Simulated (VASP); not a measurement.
Input of a VASP 6.6.1 run:

Contents of INCAR:

```
  ALGO = Normal
  EDIFF = 1E-7
  EDIFFG = -0.005
  ENCUT = 600
  GGA = PE
  IBRION = 2
  ISIF = 3
  ISMEAR = 0
  LASPH = True
  LCHARG = False
  LREAL = False
  LWAVE = False
  NELM = 80
  NSW = 100
  PREC = Accurate
  SIGMA = 0.01
```

The input KPOINTS:

```
k-points
0
Gamma
  8 8 8
```

The input POSCAR:

```
FeSi
1.0
    4.4486567288      0.0000000000      0.0000000000
    0.0000000000      4.4486567288      0.0000000000
    0.0000000000      0.0000000000      4.4486567288
Fe Si
4 4
Direct
    0.1354867972      0.1354867972      0.1354867972
    0.3645132028      0.8645132028      0.6354867972
    0.6354867972      0.3645132028      0.8645132028
    0.8645132028      0.6354867972      0.3645132028
    0.8409262439      0.8409262439      0.8409262439
    0.6590737561      0.1590737561      0.3409262439
    0.3409262439      0.6590737561      0.1590737561
    0.1590737561      0.3409262439      0.6590737561
```

Potentials or basis: VASP PAW PBE potentials, release 64 (Fe, Si).

The run is started by

```console
$ cat potpaw_PBE.64/Fe/POTCAR potpaw_PBE.64/Si/POTCAR > POTCAR
$ mpirun -np 1 vasp_std > vasp.out
```

(1) Predict the band gap on the k mesh.

(2) Estimate the relaxed cell.

(3) What does it give for the space group after relaxing (to 0.1 Å)?

(4) What does it give for the relaxed volume?

Answers

(1) 0.16 eV (least direct gap 0.17 eV).

(2) a = 4.448 Å, b = 4.448 Å, c = 4.448 Å, α = 90.00°, β = 90.00°, γ = 90.00°.

(3) P2_13 (No. 198).

(4) 11.00 Å³/atom.

Time and hardware: the PBE cell relaxation behind this (8 atoms in its input) took 19 min on one MPI rank of Intel Xeon 8259CL. The host was shared with other jobs, which can slow a run.
